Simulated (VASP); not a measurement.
# Ti24O49 (a cell with a defect) in VASP: single point with PBEsol

Aim: the single point of Ti24O49 (a cell with a defect) with PBEsol.

Everything below comes from runs of VASP 6.6.1. Logs are shortened: lines on timing, memory, paths and dates and some standing lists are left out, and cuts for length are marked.

**1. The cell of the first run**

The cell holds a defect, 73 atoms: a = 9.183 Å, b = 9.183 Å, c = 8.817 Å, α = 90.00°, β = 90.00°, γ = 90.00°.

**2. Single point, PBEsol**

Contents of INCAR:

```
SYSTEM = Ti24O49
PREC = Accurate ; ENCUT = 520
EDIFF = 1E-6 ; ISMEAR = -1
SIGMA = 0.05 ; LREAL = Auto
LASPH = .True. ; NELM = 120
ALGO = Normal ; ISIF = 2
LWAVE = .False. ; LCHARG = .False.
GGA = PS ; NBANDS = 333
ISYM = 0 ; GGA_COMPAT = .False.
```

Contents of KPOINTS:

```
Automatic mesh
0
Gamma
  1 1 1
  0.25 0.25 0.25
```

Contents of POSCAR:

```
Ti24O49
1.0
    9.1828280000      0.0000000000      0.0000000000
    0.0000000000      9.1828280000      0.0000000000
    0.0000000000      0.0000000000      8.8166120000
Ti O
24 49
Direct
    0.0044790000      0.9976880000      0.9967910000
    0.9942170000      0.9937050000      0.3306290000
    0.0001050000      0.0057250000      0.6626170000
    0.0005480000      0.4964130000      0.9963470000
    0.9941730000      0.5026160000      0.3327490000
    0.0034560000      0.5013820000      0.6662160000
    0.5008050000      0.9965070000      0.0042200000
    0.4962790000      0.0035150000      0.3358900000
    0.5033270000      0.9976380000      0.6679910000
    0.5088310000      0.5006940000      0.9954940000
    0.4992880000      0.4961850000      0.3288600000
    0.5008380000      0.5108510000      0.6626600000
    0.2340930000      0.2419150000      0.1803770000
    0.2523060000      0.2564580000      0.5066800000
    0.2584590000      0.2462870000      0.8343560000
    0.2509430000      0.7441460000      0.1615840000
    0.2486040000      0.7524270000      0.4936890000
    0.2540690000      0.7528460000      0.8275570000
    0.7516370000      0.2465740000      0.1635510000
    0.7472390000      0.2542180000      0.4975410000
    0.7514560000      0.2495240000      0.8291560000
    0.7460950000      0.7467500000      0.1670040000
    0.7481950000      0.7505650000      0.5006610000
    0.7581860000      0.7547330000      0.8332950000
    0.1523310000      0.1565750000      0.9980310000
    0.1528320000      0.1480220000      0.3401800000
    0.1551930000      0.1544300000      0.6686450000
    0.1529460000      0.6514910000      0.9955470000
    0.1510590000      0.6517440000      0.3302100000
    0.1533780000      0.6510050000      0.6669290000
    0.6506360000      0.1525560000      0.9999330000
    0.6509620000      0.1525490000      0.3303090000
    0.6520910000      0.1517860000      0.6655080000
    0.6539400000      0.6530470000      0.9973360000
    0.6517290000      0.6545000000      0.3327730000
    0.6587550000      0.6512610000      0.6637960000
    0.3906340000      0.3032690000      0.0272560000
    0.3460880000      0.3465200000      0.3320040000
    0.3503200000      0.3499730000      0.6655350000
    0.3476160000      0.8473020000      0.9997280000
    0.3476750000      0.8453290000      0.3323430000
    0.3452380000      0.8511020000      0.6606810000
    0.8463400000      0.3479690000      0.9979060000
    0.8485630000      0.3468850000      0.3332520000
    0.8428140000      0.3498390000      0.6641690000
    0.8495530000      0.8490110000      0.9994720000
    0.8482550000      0.8475770000      0.3304800000
    0.8492160000      0.8500720000      0.6653870000
    0.0954350000      0.3985810000      0.1665830000
    0.0978620000      0.4024410000      0.4981400000
    0.0847200000      0.3958750000      0.8255170000
    0.0987660000      0.9035040000      0.1651990000
    0.0957800000      0.9014970000      0.4998030000
    0.0996660000      0.9053100000      0.8320970000
    0.6073400000      0.4100640000      0.1693040000
    0.5977120000      0.4030990000      0.4964940000
    0.5946630000      0.4025420000      0.8318350000
    0.5998350000      0.9013600000      0.1643640000
    0.5985340000      0.9008840000      0.4984890000
    0.5985560000      0.9005520000      0.8320080000
    0.3970110000      0.0869610000      0.1686900000
    0.4039530000      0.0991620000      0.4989270000
    0.4013810000      0.0928060000      0.8289680000
    0.4028090000      0.5967470000      0.1652410000
    0.4021970000      0.5988850000      0.4980720000
    0.4162030000      0.6173110000      0.8225640000
    0.9043740000      0.0995740000      0.1660010000
    0.9028630000      0.0987360000      0.4989380000
    0.9019340000      0.0989800000      0.8323450000
    0.9020870000      0.5971130000      0.1631870000
    0.9020400000      0.5992180000      0.4961490000
    0.9030700000      0.5998260000      0.8329270000
    0.3088280000      0.4181790000      0.9574030000
```

Potentials or basis: VASP PAW PBE potentials, release 64 (Ti_sv, O).

Launch:

```sh
cat potpaw_PBE.64/Ti_sv/POTCAR potpaw_PBE.64/O/POTCAR > POTCAR
mpirun -np 1 vasp_std > vasp.out
```

OUTCAR:

```text
SYSTEM = Ti24O49
   PREC = Accurate
   ENCUT = 520
   EDIFF = 1E-6
   ISMEAR = -1
   LREAL = Auto
   LASPH = .True.
   NELM = 120
   ISIF = 2
   GGA = PS
   ISYM = 0

 ion  position               nearest neighbor table
   1  0.004  0.998  0.997-  54 1.90  52 1.92  69 1.96  46 1.97  67 1.99  25 1.99
   2  0.994  0.994  0.331-  47 1.90  67 1.93  52 1.93  53 1.95  68 1.96  26 2.03
   3  0.000  0.006  0.663-  68 1.90  53 1.94  69 1.95  27 1.97  54 1.98  48 1.99
   4  0.001  0.496  0.996-  51 1.93  72 1.94  49 1.95  70 1.96  43 1.97  28 2.00   6 2.91
   5  0.994  0.503  0.333-  71 1.89  70 1.92  44 1.96  50 1.97  49 1.98  29 1.99
   6  0.003  0.501  0.666-  51 1.86  50 1.94  30 1.95  72 1.96  71 1.98  45 2.03   4 2.91
   7  0.501  0.997  0.004-  58 1.89  61 1.92  40 1.96  60 1.97  31 1.99  63 2.00
   8  0.496  0.004  0.336-  62 1.89  61 1.90  59 1.96  32 1.97  41 1.99  58 2.02
   9  0.503  0.998  0.668-  60 1.91  63 1.91  59 1.95  33 1.97  42 1.98  62 1.98
  10  0.509  0.501  0.995-  57 1.87  34 1.93  55 1.96  64 1.99  73 2.01  66 2.05  37 2.13
  11  0.499  0.496  0.329-  55 1.89  64 1.93  56 1.93  38 1.97  65 1.98  35 2.02
  12  0.501  0.511  0.663-  66 1.88  65 1.89  36 1.94  56 1.98  57 1.99  39 2.02
  13  0.234  0.242  0.180-  26 1.81  49 1.93  25 1.94  38 1.94  37 2.05  61 2.07  14 2.88
  14  0.252  0.256  0.507-  39 1.87  27 1.93  38 1.95  50 1.95  26 2.00  62 2.01  13 2.88  15 2.89

  15  0.258  0.246  0.834-  25 1.93  63 1.93  27 1.94  39 1.96  73 1.97  51 2.11  37 2.15  14 2.89

  16  0.251  0.744  0.162-  28 1.92  40 1.93  29 1.94  64 1.94  41 1.98  52 2.02
  17  0.249  0.752  0.494-  41 1.89  29 1.93  42 1.94  53 1.96  30 1.99  65 1.99
  18  0.254  0.753  0.828-  42 1.92  30 1.93  66 1.94  40 1.95  28 1.98  54 1.99
  19  0.752  0.247  0.164-  31 1.92  43 1.94  32 1.94  67 1.95  44 1.97  55 2.00
  20  0.747  0.254  0.498-  44 1.92  45 1.92  56 1.94  32 1.96  33 1.96  68 2.02
  21  0.751  0.250  0.829-  45 1.92  33 1.93  43 1.95  69 1.95  31 1.98  57 2.01
  22  0.746  0.747  0.167-  35 1.90  34 1.92  47 1.95  58 1.95  70 1.99  46 1.99
  23  0.748  0.751  0.501-  36 1.89  35 1.94  59 1.95  48 1.95  47 1.97  71 1.98
  24  0.758  0.755  0.833-  46 1.90  48 1.91  72 1.95  34 1.97  60 1.99  36 1.99
  25  0.152  0.157  0.998-  15 1.93  13 1.94   1 1.99
  26  0.153  0.148  0.340-  13 1.81  14 2.00   2 2.03
  27  0.155  0.154  0.669-  14 1.93  15 1.94   3 1.97
  28  0.153  0.651  0.996-  16 1.92  18 1.98   4 2.00
  29  0.151  0.652  0.330-  17 1.93  16 1.94   5 1.99
  30  0.153  0.651  0.667-  18 1.93   6 1.95  17 1.99
  31  0.651  0.153  1.000-  19 1.92  21 1.98   7 1.99
  32  0.651  0.153  0.330-  19 1.94  20 1.96   8 1.97
  33  0.652  0.152  0.666-  21 1.93  20 1.96   9 1.97
  34  0.654  0.653  0.997-  22 1.92  10 1.93  24 1.97
  35  0.652  0.654  0.333-  22 1.90  23 1.94  11 2.02
  36  0.659  0.651  0.664-  23 1.89  12 1.94  24 1.99
  37  0.391  0.303  0.027-  73 1.43  13 2.05  10 2.13  15 2.15
  38  0.346  0.347  0.332-  13 1.94  14 1.95  11 1.97
  39  0.350  0.350  0.666-  14 1.87  15 1.96  12 2.02
  40  0.348  0.847  1.000-  16 1.93  18 1.95   7 1.96
  41  0.348  0.845  0.332-  17 1.89  16 1.98   8 1.99
  42  0.345  0.851  0.661-  18 1.92  17 1.94   9 1.98
  43  0.846  0.348  0.998-  19 1.94  21 1.95   4 1.97
[... 28 lines left out ...]
  72  0.903  0.600  0.833-   4 1.94  24 1.95   6 1.96
  73  0.309  0.418  0.957-  37 1.43  15 1.97  10 2.01

IMPORTANT INFORMATION: All symmetrisations will be switched off!
NOSYMM: (Re-)initialisation of all symmetry stuff for point group C_1.

----------------------------------------------------------------------------------------

                                     Primitive cell

  volume of cell :     743.4549

  direct lattice vectors                    reciprocal lattice vectors
     9.182828000  0.000000000  0.000000000     0.108898914  0.000000000  0.000000000
     0.000000000  9.182828000  0.000000000     0.000000000  0.108898914  0.000000000
     0.000000000  0.000000000  8.816612000     0.000000000  0.000000000  0.113422253

  length of vectors
     9.182828000  9.182828000  8.816612000     0.108898914  0.108898914  0.113422253

  position of ions in fractional coordinates (direct lattice)
     0.004479000  0.997688000  0.996791000
     0.994217000  0.993705000  0.330629000
     0.000105000  0.005725000  0.662617000
     0.000548000  0.496413000  0.996347000
[... 169 lines left out ...]

 Found      4 irreducible k-points:

 Following reciprocal coordinates:
            Coordinates               Weight
  0.250000  0.250000  0.250000      2.000000
 -0.250000  0.250000  0.250000      2.000000
 -0.250000 -0.250000  0.250000      2.000000
  0.250000 -0.250000  0.250000      2.000000
   k-points           NKPTS =      4   k-points in BZ     NKDIM =      4   number of bands    NBANDS=    333
   number of dos      NEDOS =    301   number of ions     NIONS =     73
   total plane-waves  NPLWV = 343000
   dimension x,y,z NGX =    70 NGY =   70 NGZ =   70
   dimension x,y,z NGXF=   140 NGYF=  140 NGZF=  140
   ions per type =              24  49
   NGX,Y,Z   is equivalent  to a cutoff of  12.67, 12.67, 13.20 a.u.
   NGXF,Y,Z  is equivalent  to a cutoff of  25.35, 25.35, 26.40 a.u.
 SYSTEM =  Ti24O49
   PREC   = accura    normal or accurate (medium, high low for compatibility)
   ISTART =      0    job   : 0-new  1-cont  2-samecut
   ICHARG =      2    charge: 1-file 2-atom 10-const
   ISPIN  =      1    spin polarized calculation?
   LNONCOLLINEAR =      F non collinear calculations
   LSORBIT =      F    spin-orbit coupling
   LASPH  =      T    aspherical Exc in radial PAW
   ENCUT  =  520.0 eV  38.22 Ry    6.18 a.u.  17.07 17.07 16.39*2*pi/ulx,y,z
   NELM   =    120;   NELMIN=  2; NELMDL= -5     # of ELM steps
   EDIFF  = 0.1E-05   stopping-criterion for ELM
   LREAL  =      T    real-space projection
   EDIFFG = 0.1E-04   stopping-criterion for IOM
   NSW    =      0    number of steps for IOM
   IBRION =     -1    ionic relax: 0-MD 1-quasi-New 2-CG
   NFREE  =      0    steps in history (QN), initial steepest desc. (CG)
   ISIF   =      2    stress and relaxation
   ISYM   =      0    0-nonsym 1-usesym 2-fastsym
   POTIM  = 0.5000    time-step for ionic-motion
   TEBEG  =    0.0;   TEEND  =   0.0 temperature during run
   PSTRESS=    0.0 pullay stress
   NELECT =     582.0000    total number of electrons
   NUPDOWN=      -1.0000    fix difference up-down
   EMIN   =  10.00;   EMAX   =-10.00  energy-range for DOS
   EFERMI =   0.00;   METHOD = LEGACY
   ISMEAR =    -1;   SIGMA  =   0.05  broadening in eV -4-tet -1-fermi 0-gaus
   EFERMI_NEDOS =   21; number of points for ismear=-14 and -15
   IALGO  =     38    algorithm
   IMIX   =      4    mixing-type and parameters
     AMIX     =   0.40;   BMIX     =  1.00
     AMIX_MAG =   1.60;   BMIX_MAG =  1.00
  volume/ion in A,a.u.               =      10.18        68.73
  Fermi-wavevector in a.u.,A,eV,Ry     =   1.508797  2.851214 30.973252  2.276470
  Thomas-Fermi vector in A             =   2.619204
   LORBIT       =      0    0 simple, 1 ext, 2 COOP (PROOUT), +10 PAW based schemes
   GGA     = PS    functional components
   LHFCALC =     F    Hartree Fock is set to
   AEXX    =    0.0000 exact exchange contribution
   IVDW    =     0    specifies the selected vdW correction
   LEPSILON=     F    determine dielectric tensor
   LRPA    =     F    only Hartree local field effects (RPA)
 non-spin polarized calculation
  energy-cutoff  :      520.00
  volume of cell :      743.45
 maximum number of plane-waves:     20027
 NGX is ok and might be reduce to    70

 number of electron     582.0000007 magnetization

 Free energy of the ion-electron system (eV)
  ---------------------------------------------------
  ext. energy  EPLUGINS =         0.00000000
  ---------------------------------------------------
  free energy    TOTEN  =      -676.56691421 eV

  energy without entropy =     -676.56691421  energy(sigma->0) =     -676.56691421

 E-fermi :   5.8106     XC(G=0): -11.8050

 val. band max:        4.7325500864   @ k =   0.2500   0.2500   0.2500
 cond. band min:       6.9108391991   @ k =  -0.2500  -0.2500   0.2500
 fundamental gap:      2.1782891127
 Fermi energy:         5.8105600741

 k-point     1 :       0.2500    0.2500    0.2500
  band No.  band energies     occupation
      1     -51.7166      2.00000
      2     -51.7112      2.00000
      3     -51.7059      2.00000
      4     -51.7012      2.00000
      5     -51.6881      2.00000
      6     -51.6850      2.00000
[... 1213 lines left out ...]
    302       7.3124      0.00000
    303       7.3331      0.00000
 [bands above 303 left out]

------------------------ aborting loop because EDIFF is reached ----------------------------------------

  FORCE on cell =-STRESS in cart. coord.  units (eV):
  Direction    XX          YY          ZZ          XY          YZ          ZX
  --------------------------------------------------------------------------------------
  -------------------------------------------------------------------------------------
  Total        9.7860882     10.3510870     14.7748255      0.9339067     -2.6040121      0.1592455
  in kB       21.0894416     22.3070383     31.8403853      2.0126092     -5.6117582      0.3431810
  external PRESSURE =      25.0789550 kB  Pullay stress =       0.0000000 kB

 VOLUME and BASIS-vectors are now :
 -----------------------------------------------------------------------------
  energy-cutoff  :      520.00
  volume of cell :      743.45
      direct lattice vectors                 reciprocal lattice vectors
     9.182828000  0.000000000  0.000000000     0.108898914  0.000000000  0.000000000
     0.000000000  9.182828000  0.000000000     0.000000000  0.108898914  0.000000000
     0.000000000  0.000000000  8.816612000     0.000000000  0.000000000  0.113422253

 POSITION                                       TOTAL-FORCE (eV/Angst)
 -----------------------------------------------------------------------------------
      0.04113      9.16160      8.78832        -0.021104      0.023504      0.026538
      9.12972      9.12502      2.91503         0.019231      0.034230      0.036673
      0.00096      0.05257      5.84204         0.015657     -0.025044      0.025598
      0.00503      4.55848      8.78440         0.002574      0.007293     -0.005191
      9.12932      4.61544      2.93372         0.027087     -0.011288     -0.035217
      0.03174      4.60410      5.87377        -0.029948      0.017477     -0.051467
[... 65 lines left out ...]
      8.29274      5.50810      7.34359        -0.004869      0.005433      0.016630
      2.83591      3.84007      8.44105        -0.193340      0.268012     -0.114597
 -----------------------------------------------------------------------------------
    total drift:                                0.034551     -0.018228      0.016957

  FREE ENERGIE OF THE ION-ELECTRON SYSTEM (eV)
  ---------------------------------------------------
  free  energy   TOTEN  =      -676.5669142109 eV

  energy  without entropy=     -676.5669142089  energy(sigma->0) =     -676.56691421
```

Run time: 1.7 h. Hardware: 1 thread of Oxide Virtual Turin-like, shared host; peak memory 1 GiB.

Results:

* Free energy: -676.5669 eV
* Pressure: 2.5 GPa
* Largest force: 0.360 eV/Å
* Band gap on the k mesh: 2.18 eV

Forces on the atoms (eV/Å):
```
Ti  -0.021  0.024  0.027
Ti   0.019  0.034  0.037
Ti   0.016 -0.025  0.026
Ti   0.003  0.007 -0.005
Ti   0.027 -0.011 -0.035
Ti  -0.030  0.017 -0.051
Ti  -0.003  0.012 -0.040
Ti   0.036 -0.030 -0.024
Ti  -0.015 -0.006 -0.041
Ti   0.002  0.060  0.025
Ti   0.007 -0.007  0.027
Ti   0.037 -0.021 -0.010
Ti   0.005 -0.012 -0.061
Ti   0.029 -0.018 -0.059
Ti  -0.028 -0.022 -0.054
Ti  -0.008 -0.001  0.036
Ti  -0.005 -0.008  0.026
Ti  -0.004  0.034  0.034
Ti   0.006  0.024  0.031
Ti   0.010 -0.015 -0.001
Ti  -0.021 -0.016  0.042
Ti   0.006 -0.004 -0.019
Ti  -0.009  0.011 -0.047
Ti  -0.003  0.011 -0.031
O   -0.029 -0.007  0.010
O   -0.029 -0.053  0.045
O   -0.023 -0.017  0.022
O   -0.021 -0.016 -0.017
O   -0.019 -0.023 -0.005
O   -0.013 -0.021 -0.005
O   -0.029 -0.025 -0.018
O   -0.021 -0.016 -0.003
O   -0.024 -0.027 -0.009
O   -0.019 -0.024 -0.003
O   -0.024 -0.011  0.011
O   -0.014 -0.037  0.021
O    0.201 -0.260  0.148
O    0.015  0.032 -0.009
O    0.025  0.030  0.018
O    0.018  0.027 -0.017
O    0.031  0.024 -0.020
O    0.017  0.028 -0.018
O    0.016  0.026 -0.007
O    0.022  0.005 -0.015
O    0.026  0.036 -0.017
O    0.016  0.023  0.012
O    0.012 -0.007 -0.004
O    0.013  0.029  0.006
O   -0.011  0.014  0.029
O    0.003  0.006  0.026
O    0.049 -0.048  0.026
O    0.026 -0.032 -0.012
O    0.012 -0.011 -0.017
O    0.010 -0.031 -0.037
O    0.026 -0.020 -0.007
O   -0.002 -0.005  0.007
O    0.033 -0.019 -0.045
O    0.003 -0.013  0.042
O   -0.002 -0.002  0.018
O    0.015 -0.009  0.035
O   -0.035  0.040  0.017
O   -0.023  0.026  0.054
O    0.000  0.000  0.023
O    0.001  0.017 -0.017
O   -0.016  0.019 -0.029
O   -0.024 -0.020  0.024
O   -0.005 -0.009 -0.018
O   -0.034  0.023 -0.025
O    0.010  0.012 -0.009
O   -0.023  0.021  0.019
O   -0.018  0.015  0.040
O   -0.005  0.005  0.017
O   -0.193  0.268 -0.115
```

Caveat: the PAW data sets were made with another functional, which shifts forces and pressure a little.
